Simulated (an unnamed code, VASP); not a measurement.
# Eu2O3: VASP beside the unnamed code

The input INCAR:

```
SYSTEM = Eu2O3
PREC     = Accurate       ! precision mode
ENCUT    = 520            ! plane-wave cutoff, eV
EDIFF    = 1E-7           ! SCF threshold, eV
ISMEAR   = 0              ! smearing method
SIGMA    = 0.3            ! smearing width, eV
LREAL    = .False.        ! projectors in reciprocal space
LASPH    = .True.         ! aspherical terms in the spheres
NELM     = 150            ! most SCF steps
ALGO     = Normal         ! electronic algorithm
ISIF     = 2              ! what is computed and relaxed
LWAVE    = .False.        ! write WAVECAR
LCHARG   = .False.        ! write CHGCAR
ISPIN    = 2              ! spin polarisation
MAGMOM   = 4.9 4.9 0 0 0  ! initial moments
LORBIT   = 11             ! projections on sites
LMAXMIX  = 6              ! l up to which the mixer works
GGA      = CA             ! functional
NBANDS   = 38             ! bands
```

Contents of KPOINTS:

```
regular mesh
0
Gamma
  7 7 4
  0 0 0
```

File POSCAR:

```
Eu2O3
1.0
    3.7883000000      0.0000000000      0.0000000000
   -1.8941500000      3.2807640372      0.0000000000
    0.0000000000      0.0000000000      5.8208370000
Eu O
2 3
Direct
    0.6666670000      0.3333330000      0.7575560000
    0.3333330000      0.6666670000      0.2424440000
    0.0000000000      0.0000000000      0.0000000000
    0.6666670000      0.3333330000      0.3488960000
    0.3333330000      0.6666670000      0.6511040000
```

Input for the unnamed code:

```yaml
crystal:
  lattice:
    - [3.7883, 0.0, 0.0]
    - [-1.8941499999999991, 3.2807640371565894, 0.0]
    - [0.0, 0.0, 5.820837]
  atoms:
    - { symbol: Eu, position: [0.6666669999999999, 0.333333, 0.7575560000000001] }
    - { symbol: Eu, position: [0.333333, 0.666667, 0.24244400000000002] }
    - { symbol: O, position: [0.0, 0.0, 0.0] }
    - { symbol: O, position: [0.6666669999999999, 0.333333, 0.348896] }
    - { symbol: O, position: [0.333333, 0.666667, 0.651104] }
basis:
  ecutwfc: 435.382179935808
kpoints:
  mp_grid:
    grid: [7, 7, 4]
hamiltonian:
  xc: lda
  pseudopotentials:
    kind: paw
magnetization:
  spin_polarized: true
  per_species:
    Eu: 4.9
scf:
  occupations:
    method: gaussian
    width: 0.3
```

Alike in both runs: task single point; functional LDA; k mesh 7 × 7 × 4; occupations gaussian, width 0.3 eV; collinear spin.

|  | VASP | unnamed code |
| --- | --- | --- |
| version | VASP 6.6.1 | unnamed code |
| potentials or method | VASP PAW PBE potentials, release 64 (Eu, O), cutoff 520 eV | plane waves, PAW |
| valence electrons in the cell | 52 | 52 |

|  | VASP | unnamed code | unnamed code less VASP |
| --- | --- | --- | --- |
| net moment per atom (μB) | 2.40 | 2.40 | 0.000 |
| size of the moment on the site where the two differ most (μB) | 6.04 | 5.96 | -0.079 |

VASP's potentials were made for PBE, not for LDA. LDA's correlation is that of Perdew and Zunger in VASP and of Perdew and Wang (1992) in the unnamed code. Site moments also hang on the region over which each program counts them. The unnamed code's warnings: given moment on shells, structure snapped to symmetry.

Spin-orbit coupling is off throughout.

Cost of the runs:

|  | VASP | unnamed code |
| --- | --- | --- |
| wall time | not given | 14 s |
| run on | 1 core | 1 thread |
| processor | Intel Xeon 6975P-C (Granite Rapids) | Arm Neoverse V2 |
| launch command | `mpirun -np 1 vasp_std > vasp.out` | not recorded |

Each time is that of a single run on a host shared with other jobs, which can slow it. A time includes anything else that the run computed. The unnamed code was a development build.
